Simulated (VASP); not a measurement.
A run of VASP 6.6.1 is set up as follows.

The input INCAR:

```
SYSTEM = TiSi2
PREC = Accurate
ENCUT = 520
EDIFF = 1E-6
ISMEAR = 0
SIGMA = 0.15
LREAL = .FALSE.
LASPH = .TRUE.
NELM = 100
ALGO = Normal
ISIF = 2
LWAVE = .FALSE.
LCHARG = .FALSE.
GGA = PE
NBANDS = 29
```

KPOINTS

```
Automatic mesh
0
G
  16 16 14
  0 0 0
```

POSCAR

```
TiSi2
1.0
    1.7981056316     -6.8732358291      0.0000000000
    1.7981056316      6.8732358291      0.0000000000
    0.0000000000      0.0000000000      3.4831283263
Ti Si
2 4
Direct
    0.8968189481      0.1031810519      0.7500000000
    0.1031810519      0.8968189481      0.2500000000
    0.5591475244      0.4408524756      0.7500000000
    0.4408524756      0.5591475244      0.2500000000
    0.2498281362      0.7501718638      0.7500000000
    0.7501718638      0.2498281362      0.2500000000
```

Potentials or basis: VASP PAW PBE potentials, release 64 (Ti_sv, Si).

Command:

```bash
$ cat potpaw_PBE.64/Ti_sv/POTCAR potpaw_PBE.64/Si/POTCAR > POTCAR
$ mpirun -np 1 vasp_std > vasp.out
```

(1) Predict the pressure.

(2) Predict the band gap on the k mesh.

Answers

(1) 0.9 GPa.

(2) zero (bands 20 and 21 overlap by 0.86 eV).

Caveat: the stress differs along the axes, from -2 to 6 GPa.

Run time: the PBE single point behind this (6 atoms in its input) needed 19 min of wall time on one MPI rank of Intel Xeon 6975P-C (Granite Rapids). The host was shared with other jobs, which can slow a run.
